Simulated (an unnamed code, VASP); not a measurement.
**Two plane-wave programs on ZnAg**

```xyz
2
Lattice="3.1560 0.0000 0.0000 0.0000 3.1560 0.0000 0.0000 0.0000 3.1560" Properties=species:S:1:pos:R:3 pbc="T T T"
Zn    1.5780    1.5780    1.5780
Ag    0.0000    0.0000    0.0000
```

Alike in both runs: task relaxation of cell and atoms; functional PBEsol; k mesh 10 × 10 × 10; occupations fermi-dirac, width 0.08 eV; no spin polarisation.

```csv
,VASP,unnamed code
version,VASP 6.6.1,unnamed code
potentials or method,"VASP PAW PBE potentials, release 64 (Zn, Ag)","PAW with the unnamed code's default frozen-core files, scalar-relativistic"
plane-wave cutoff (eV),500,420
valence electrons in the cell,23,31
```

The unnamed code gave:

```
relaxed volume (Å³/atom)                                                      : 15.15
relaxed length of the cell vector where the two differ most in proportion (Å) : 3.118
```

Question: Which values does VASP return?

Answer: Relaxed volume (Å³/atom): 15.18; relaxed length of the cell vector where the two differ most in proportion (Å): 3.119.

VASP's potentials were made for PBE, not for PBEsol. VASP's potentials hold 23 valence electrons a cell and the unnamed code's 31, so a difference there can come from the potentials and not from the codes.

Cost of the runs:

- unnamed code: 8 s of wall time on 1 thread of an Arm Neoverse V2, started by `dft run input.yaml --threads 1 --pin off --max-ram 3072MiB --backend cpu --events-out ev --progress --plain --runs-dir out`.

Each time is that of a single run on a host shared with other jobs, which can slow it. The unnamed code's time covers its whole relaxation, of 5 steps. The unnamed code was a development build.
